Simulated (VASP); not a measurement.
# VN2 (I4/mcm) in VASP: a series of runs

Runs on VN2. Level: PBEsol. Tasks: single point.

Program: VASP 6.6.1. These are calculated values, not measurements. Logs are shortened: lines on timing, memory, paths and dates and some standing lists are left out, and cuts for length are marked.

### 1 The cell of the first run

Symmetry: I4/mcm, No. 140, tetragonal system. Conventional cell: a = 4.261 Å, b = 4.261 Å, c = 4.788 Å, α = 90.00°, β = 90.00°, γ = 90.00°. Within 2.8 Å of V (site symmetry 422) lie 8 N at 2.09 Å and 2 V at 2.39 Å. Within 1.8 Å of N (site symmetry m2m) lie 1 N at 1.38 Å.

### 2 Single point, PBEsol (strain +0.000 along x and y, -0.025 along z)

Input file INCAR:

```
SYSTEM = VN2
  PREC = Accurate
  ENCUT = 520
  EDIFF = 1E-6
  ISMEAR = 0
  SIGMA = 0.15
  LREAL = .FALSE.
  LASPH = .TRUE.
  NELM = 80
  ALGO = Normal
  ISIF = 2
  LWAVE = .FALSE.
  LCHARG = .FALSE.
  GGA = PS
  NBANDS = 32
```

Input file KPOINTS:

```
regular mesh
0
G
  16 16 16
  0 0 0
```

Input file POSCAR:

```
VN2
1.0
   -2.1303226053      2.1303226053      2.3938994250
    2.1303226053     -2.1303226053      2.3938994250
    2.1303226053      2.1303226053     -2.3938994250
V N
2 4
Direct
    0.2500000000      0.2500000000      0.0000000000
    0.7500000000      0.7500000000      0.0000000000
    0.1142608421      0.6142608421      0.7285216842
    0.6142608421      0.8857391579      0.5000000000
    0.8857391579      0.3857391579      0.2714783159
    0.3857391579      0.1142608421      0.5000000000
```

Potentials or basis: VASP PAW PBE potentials, release 64 (V_sv, N).

Command:

```
> cat potpaw_PBE.64/V_sv/POTCAR potpaw_PBE.64/N/POTCAR > POTCAR
> mpirun -np 1 vasp_std > vasp.out
```

OUTCAR:

```text
SYSTEM = VN2
   PREC = Accurate
   ENCUT = 520
   EDIFF = 1E-6
   ISMEAR = 0
   LREAL = .FALSE.
   LASPH = .TRUE.
   NELM = 80
   ISIF = 2
   GGA = PS

 ion  position               nearest neighbor table
   1  0.250  0.250  0.000-   5 2.09   3 2.09   6 2.09   6 2.09   4 2.09   4 2.09   3 2.09   5 2.09
                             2 2.39   2 2.39
   2  0.750  0.750  0.000-   5 2.09   3 2.09   4 2.09   4 2.09   6 2.09   6 2.09   3 2.09   5 2.09
                             1 2.39   1 2.39
   3  0.114  0.614  0.729-   5 1.38   1 2.09   2 2.09   2 2.09   1 2.09
   4  0.614  0.886  0.500-   6 1.38   2 2.09   1 2.09   2 2.09   1 2.09
   5  0.886  0.386  0.271-   3 1.38   2 2.09   1 2.09   2 2.09   1 2.09
   6  0.386  0.114  0.500-   4 1.38   1 2.09   2 2.09   1 2.09   2 2.09

  LATTYP: Found a body centered tetragonal cell.
 ALAT       =     4.2606452106
 C/A-ratio  =     1.1237262465

  Lattice vectors:

 A1 = (  -2.1303226053,   2.1303226053,   2.3938994250)
 A2 = (   2.1303226053,  -2.1303226053,   2.3938994250)
 A3 = (   2.1303226053,   2.1303226053,  -2.3938994250)

Analysis of symmetry for initial positions (statically):
=====================================================================
 Subroutine PRICEL returns:
 Original cell was already a primitive cell.

 Routine SETGRP: Setting up the symmetry group for a
 body centered tetragonal supercell.

 Subroutine GETGRP returns: Found 16 space group operations
 (whereof  8 operations were pure point group operations)
 out of a pool of 16 trial point group operations.

The static configuration has the point symmetry C_4h.
 The point group associated with its full space group is D_4h.

Analysis of symmetry for dynamics (positions and initial velocities):
=====================================================================
 Subroutine PRICEL returns:
 Original cell was already a primitive cell.

 Routine SETGRP: Setting up the symmetry group for a
 body centered tetragonal supercell.

 Subroutine GETGRP returns: Found 16 space group operations
 (whereof  8 operations were pure point group operations)
 out of a pool of 16 trial point group operations.

The dynamic configuration has the point symmetry C_4h.
 The point group associated with its full space group is D_4h.

 Subroutine INISYM returns: Found 16 space group operations
 (whereof  8 operations are pure point group operations),
 and found     1 'primitive' translations

----------------------------------------------------------------------------------------

                                     Primitive cell

  volume of cell :      43.4567

  direct lattice vectors                    reciprocal lattice vectors
    -2.130322605  2.130322605  2.393899425     0.000000000  0.234706236  0.208864247
     2.130322605 -2.130322605  2.393899425     0.234706236  0.000000000  0.208864247
     2.130322605  2.130322605 -2.393899425     0.234706236  0.234706236  0.000000000

  length of vectors
     3.848025892  3.848025892  3.848025892     0.314183530  0.314183530  0.331924742

  position of ions in fractional coordinates (direct lattice)
     0.250000000  0.250000000  0.000000000
     0.750000000  0.750000000  0.000000000
     0.114260842  0.614260842  0.728521684
     0.614260842  0.885739158  0.500000000
     0.885739158  0.385739158  0.271478316
     0.385739158  0.114260842  0.500000000

  ion indices of the primitive-cell ions
   primitive index   ion index
                 1           1
                 2           2
                 3           3
                 4           4
                 5           5
                 6           6

----------------------------------------------------------------------------------------

 KPOINTS: regular mesh

Automatic generation of k-mesh.
 Grid dimensions read from file:
 generate k-points for:   16   16   16

 Generating k-lattice:

  Cartesian coordinates                     Fractional coordinates (reciprocal lattice)
     0.000000000  0.014669140  0.013054015     0.062500000 -0.000000000  0.000000000
     0.014669140  0.000000000  0.013054015    -0.000000000  0.062500000  0.000000000
     0.014669140  0.014669140  0.000000000     0.000000000  0.000000000  0.062500000

  Length of vectors
     0.019636471  0.019636471  0.020745296

  Shift w.r.t. Gamma in fractional coordinates (k-lattice)
     0.000000000  0.000000000  0.000000000

 Subroutine IBZKPT returns following result:
 ===========================================

 Found    349 irreducible k-points:

 Following reciprocal coordinates:
            Coordinates               Weight
  0.000000  0.000000  0.000000      1.000000
  0.062500  0.000000  0.000000      8.000000
  0.125000  0.000000  0.000000      8.000000
  0.187500  0.000000  0.000000      8.000000
  0.250000  0.000000  0.000000      8.000000
  0.312500  0.000000 -0.000000      8.000000
[... 16 lines left out ...]
 -0.125000  0.062500  0.000000     16.000000
 -0.062500  0.062500  0.000000      4.000000
 [... further k-points ...]
   k-points           NKPTS =    349   k-points in BZ     NKDIM =    349   number of bands    NBANDS=     32
   number of dos      NEDOS =    301   number of ions     NIONS =      6
   total plane-waves  NPLWV =  27000
   dimension x,y,z NGX =    30 NGY =   30 NGZ =   30
   dimension x,y,z NGXF=    60 NGYF=   60 NGZF=   60
   ions per type =               2   4
   NGX,Y,Z   is equivalent  to a cutoff of  12.96, 12.96, 12.96 a.u.
   NGXF,Y,Z  is equivalent  to a cutoff of  25.92, 25.92, 25.92 a.u.
 SYSTEM =  VN2
   PREC   = accura    normal or accurate (medium, high low for compatibility)
   ISTART =      0    job   : 0-new  1-cont  2-samecut
   ICHARG =      2    charge: 1-file 2-atom 10-const
   ISPIN  =      1    spin polarized calculation?
   LNONCOLLINEAR =      F non collinear calculations
   LSORBIT =      F    spin-orbit coupling
   LASPH  =      T    aspherical Exc in radial PAW
   ENCUT  =  520.0 eV  38.22 Ry    6.18 a.u.   7.15  7.15  7.15*2*pi/ulx,y,z
   NELM   =     80;   NELMIN=  2; NELMDL= -5     # of ELM steps
   EDIFF  = 0.1E-05   stopping-criterion for ELM
   LREAL  =      F    real-space projection
   EDIFFG = 0.1E-04   stopping-criterion for IOM
   NSW    =      0    number of steps for IOM
   IBRION =     -1    ionic relax: 0-MD 1-quasi-New 2-CG
   NFREE  =      0    steps in history (QN), initial steepest desc. (CG)
   ISIF   =      2    stress and relaxation
   ISYM   =      2    0-nonsym 1-usesym 2-fastsym
   POTIM  = 0.5000    time-step for ionic-motion
   TEBEG  =    0.0;   TEEND  =   0.0 temperature during run
   PSTRESS=    0.0 pullay stress
   NELECT =      46.0000    total number of electrons
   NUPDOWN=      -1.0000    fix difference up-down
   EMIN   =  10.00;   EMAX   =-10.00  energy-range for DOS
   EFERMI =   0.00;   METHOD = LEGACY
   ISMEAR =     0;   SIGMA  =   0.15  broadening in eV -4-tet -1-fermi 0-gaus
   EFERMI_NEDOS =   21; number of points for ismear=-14 and -15
   IALGO  =     38    algorithm
   IMIX   =      4    mixing-type and parameters
     AMIX     =   0.40;   BMIX     =  1.00
     AMIX_MAG =   1.60;   BMIX_MAG =  1.00
  volume/ion in A,a.u.               =       7.24        48.88
  Fermi-wavevector in a.u.,A,eV,Ry     =   1.668432  3.152880 37.874075  2.783666
  Thomas-Fermi vector in A             =   2.754281
   LORBIT       =      0    0 simple, 1 ext, 2 COOP (PROOUT), +10 PAW based schemes
   GGA     = PS    functional components
   LHFCALC =     F    Hartree Fock is set to
   AEXX    =    0.0000 exact exchange contribution
   IVDW    =     0    specifies the selected vdW correction
   LEPSILON=     F    determine dielectric tensor
   LRPA    =     F    only Hartree local field effects (RPA)
 non-spin polarized calculation
 Gauss-broadening in eV      SIGMA  =   0.15
  energy-cutoff  :      520.00
  volume of cell :       43.46
 maximum number of plane-waves:      1186
 NGX is ok and might be reduce to    30
   NGX = 15   NGY = 15   NGZ = 15

 number of electron      45.9999985 magnetization

 Free energy of the ion-electron system (eV)
  ---------------------------------------------------
  ext. energy  EPLUGINS =         0.00000000
  ---------------------------------------------------
  free energy    TOTEN  =       -56.92790836 eV

  energy without entropy =      -56.90680506  energy(sigma->0) =      -56.91735671

 E-fermi :  12.2727     XC(G=0): -14.2305

 val. band max:       12.2708603582   @ k =  -0.0625   0.5000   0.0625
 cond. band min:      12.2731895298   @ k =   0.5000   0.3750   0.0625
 fundamental gap:      0.0023291716
 Fermi energy:        12.2727249649

 k-point     1 :       0.0000    0.0000    0.0000
  band No.  band energies     occupation
      1     -53.0941      2.00000
      2     -52.8517      2.00000
      3     -27.4709      2.00000
      4     -27.0587      2.00000
      5     -27.0587      2.00000
      6     -27.0316      2.00000
[... 24 lines left out ...]
     31      14.7104      0.00000
     32      17.1693      0.00000

 k-point     2 :       0.0625    0.0000    0.0000
  band No.  band energies     occupation
      1     -53.0917      2.00000
      2     -52.8540      2.00000
      3     -27.4603      2.00000
      4     -27.0593      2.00000
      5     -27.0588      2.00000
      6     -27.0325      2.00000
[... 24 lines left out ...]
     31      14.7830      0.00000
     32      17.1024      0.00000
[... 733 lines left out ...]
     31      14.9737      0.00000
     32      16.9223      0.00000

 k-point    24 :      -0.0625    0.0625    0.0000
  band No.  band energies     occupation
      1     -53.0934      2.00000
      2     -52.8523      2.00000
      3     -27.4726      2.00000
      4     -27.0677      2.00000
      5     -27.0578      2.00000
      6     -27.0326      2.00000
[... 24 lines left out ...]
     31      14.7959      0.00000
     32      17.0756      0.00000

 [... further k-points ...]

------------------------ aborting loop because EDIFF is reached ----------------------------------------

  FORCE on cell =-STRESS in cart. coord.  units (eV):
  Direction    XX          YY          ZZ          XY          YZ          ZX
  --------------------------------------------------------------------------------------
  -------------------------------------------------------------------------------------
  Total        1.4464027      1.4464027      5.0781980      0.0000000     -0.0000000      0.0000000
  in kB       53.3265114     53.3265114    187.2248824      0.0000000     -0.0000000      0.0000000
  external PRESSURE =      97.9593018 kB  Pullay stress =       0.0000000 kB

 VOLUME and BASIS-vectors are now :
 -----------------------------------------------------------------------------
  energy-cutoff  :      520.00
  volume of cell :       43.46
      direct lattice vectors                 reciprocal lattice vectors
    -2.130322605  2.130322605  2.393899425     0.000000000  0.234706236  0.208864247
     2.130322605 -2.130322605  2.393899425     0.234706236  0.000000000  0.208864247
     2.130322605  2.130322605 -2.393899425     0.234706236  0.234706236  0.000000000

 POSITION                                       TOTAL-FORCE (eV/Angst)
 -----------------------------------------------------------------------------------
      0.00000      0.00000      1.19695         0.000000      0.000000     -0.000000
      0.00000      0.00000      3.59085         0.000000      0.000000     -0.000000
      2.61715      0.48682      0.00000         0.122852      0.122852     -0.000000
      1.64350      0.48682      2.39390        -0.122852      0.122852     -0.000000
     -0.48682      1.64350      2.39390        -0.122852     -0.122852     -0.000000
      0.48682      1.64350      0.00000         0.122852     -0.122852      0.000000
 -----------------------------------------------------------------------------------
    total drift:                               -0.000000     -0.000000      0.000000

  FREE ENERGIE OF THE ION-ELECTRON SYSTEM (eV)
  ---------------------------------------------------
  free  energy   TOTEN  =       -56.9279083568 eV

  energy  without entropy=      -56.9068050613  energy(sigma->0) =      -56.91735671
```

It took 3.5 min on 1 thread of Intel Xeon 6975P-C (Granite Rapids), shared host; peak memory 0.46 GiB.

What came out:

* Free energy: -56.9279 eV
* Pressure: 9.8 GPa
* Largest force: 0.174 eV/Å
* Band gap on the k mesh: zero (bands 23 and 24 overlap by 0.49 eV)

Forces on the atoms (eV/Å):
```
V    0.000  0.000  0.000
V    0.000  0.000  0.000
N    0.123  0.123  0.000
N   -0.123  0.123  0.000
N   -0.123 -0.123  0.000
N    0.123 -0.123  0.000
```

Levels at points of the mesh, in eV from the Fermi level:
| k point | band 20 | band 21 | band 22 | band 23 | band 24 | band 25 | band 26 | band 27 |
| --- | --- | --- | --- | --- | --- | --- | --- | --- |
| (0.00, 0.00, 0.00) | -3.24 | -3.06 | -2.77 | -2.77 | 0.82 | 1.11 | 1.11 | 1.63 |
| (0.50, 0.00, 0.00) | -3.64 | -3.34 | -3.34 | 0.16 | 0.16 | 0.82 | 0.82 | 1.25 |
| (0.50, 0.50, 0.00) | -4.51 | -3.00 | -2.91 | -1.52 | -0.03 | 1.02 | 1.19 | 2.16 |
| (0.50, 0.50, 0.50) | -2.05 | -2.05 | -0.47 | -0.41 | 0.03 | 0.07 | 0.08 | 2.00 |

Caveat: the cell differs from its parent crystal (strain +0.000 along x and y, -0.025 along z); the cell stands under pressure; the PAW data sets were made with another functional, which shifts forces and pressure a little; the run has no spin polarisation.

### 3 Single point, PBEsol (strain -0.025 along x and y, +0.025 along z)

Input file INCAR:

```
SYSTEM = VN2
PREC = Accurate ; ENCUT = 520
EDIFF = 1E-6 ; ISMEAR = 0
SIGMA = 0.15 ; LREAL = .FALSE.
LASPH = .TRUE. ; NELM = 100
ALGO = Normal ; ISIF = 2
LWAVE = .FALSE. ; LCHARG = .FALSE.
GGA = PS ; NBANDS = 32
```

Input file KPOINTS:

```
Automatic mesh
0
G
  16 16 16
  0 0 0
```

Edit POSCAR of step 2 so:

```diff
@@ -2,5 +2,5 @@
 1.0
-   -2.1303226053      2.1303226053      2.3938994250
-    2.1303226053     -2.1303226053      2.3938994250
-    2.1303226053      2.1303226053     -2.3938994250
+   -2.0770645402      2.0770645402      2.5166634980
+    2.0770645402     -2.0770645402      2.5166634980
+    2.0770645402      2.0770645402     -2.5166634980
 V N
```

Potentials or basis: VASP PAW PBE potentials, release 64 (V_sv, N).

Command:

```
> cat potpaw_PBE.64/V_sv/POTCAR potpaw_PBE.64/N/POTCAR > POTCAR
> mpirun -np 1 vasp_std > vasp.out
```

It took 3.5 min on 1 thread of Intel Xeon 6975P-C (Granite Rapids), shared host; peak memory 0.46 GiB.

It converged, with:

* Free energy: -56.8256 eV
* Pressure: 13.2 GPa
* Largest force: 0.577 eV/Å
* Band gap on the k mesh: zero (bands 23 and 24 overlap by 0.48 eV)

Forces on the atoms (eV/Å):
```
V    0.000  0.000  0.000
V    0.000  0.000  0.000
N    0.408  0.408  0.000
N   -0.408  0.408  0.000
N   -0.408 -0.408  0.000
N    0.408 -0.408  0.000
```

Stress tensor (GPa, compression positive):
```
21.86  0.00  0.00
 0.00 21.86  0.00
 0.00  0.00 -4.02
```

Levels at points of the mesh, in eV from the Fermi level:
| k point | band 19 | band 20 | band 21 | band 22 | band 23 | band 24 | band 25 | band 26 | band 27 | band 28 |
| --- | --- | --- | --- | --- | --- | --- | --- | --- | --- | --- |
| (0.00, 0.00, 0.00) | -3.64 | -3.17 | -2.76 | -2.76 | -2.47 | 0.81 | 0.81 | 0.95 | 1.26 | 1.98 |
| (0.50, 0.00, 0.00) | -3.53 | -3.53 | -3.49 | -3.49 | 0.22 | 0.22 | 0.85 | 0.85 | 1.00 | 1.00 |
| (0.50, 0.50, 0.00) | -5.43 | -5.09 | -2.98 | -2.73 | -1.25 | 0.26 | 0.67 | 1.31 | 1.93 | 2.29 |
| (0.50, 0.50, 0.50) | -5.34 | -2.64 | -2.64 | -0.67 | -0.23 | 0.02 | 0.11 | 0.33 | 2.03 | 2.17 |

Caveat: the cell differs from its parent crystal (strain -0.025 along x and y, +0.025 along z); the cell stands under pressure; the PAW data sets were made with another functional, which shifts forces and pressure a little; the run has no spin polarisation.

[end of part 1 of 2]
